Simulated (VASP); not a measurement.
Crystal: KTaO3.

```xyz
5
Lattice="3.9883 0.0000 0.0000 0.0000 3.9883 0.0000 0.0000 0.0000 3.9883" Properties=species:S:1:pos:R:3 pbc="T T T"
K     1.9942    1.9942    1.9942
Ta    0.0000    0.0000    0.0000
O     1.9942    0.0000    0.0000
O     0.0000    1.9942    0.0000
O     0.0000    0.0000    1.9942
```

Base run:

```yaml
Program: VASP 6.6.1
Functional: PBEsol
Potentials_or_basis: VASP PAW PBE potentials, release 64 (K_sv, Ta_pv, O)
Cutoff: 520 eV
k_mesh: 6 × 6 × 6
Occupations: fermi-dirac, width 0.02 eV
Spin: no spin polarisation
```

Its results: band gap on the k mesh 2.08 eV (least direct gap 2.71 eV); pressure 0.3 GPa.

Problem. After a change of settings the same cell gave: band gap on the k mesh 2.30 eV (least direct gap 2.63 eV); pressure 0.6 GPa. Which change was it?
A. functional from PBEsol to LDA; potentials or basis from VASP PAW PBE potentials, release 64 (K_sv, Ta_pv, O) to VASP PAW LDA potentials, release 64 (K_sv, Ta_pv, O)
B. cutoff from 520 eV to 600 eV; further incar settings from ALGO = Normal; EDIFF = 1e-08; NBANDS = 27 to ALGO = Normal; EDIFF = 1e-06; NBANDS = 27
C. functional from PBEsol to r2SCAN; cutoff from 520 eV to 580 eV
D. k mesh from 6 × 6 × 6 to 3 × 3 × 3

Solution. D.

Caveats: some runs use coarse meshes; the PAW data sets were made with another functional, which shifts forces and pressure a little; spin-orbit coupling is left out, which moves the levels of the heavy elements; an odd mesh through Γ misses points on the zone boundary, where band edges can lie (at least some runs).

Time and hardware: 7 timed runs behind this (inputs of 5 atoms) took 25 s to 4.2 min of wall time each (median 66 s), on one MPI rank of Intel Xeon 8259CL. Among them: PBEsol single point, 57 s. Launch command: `mpirun -np 1 vasp_std > vasp.out`. The hosts were shared with other jobs, which can slow a run.
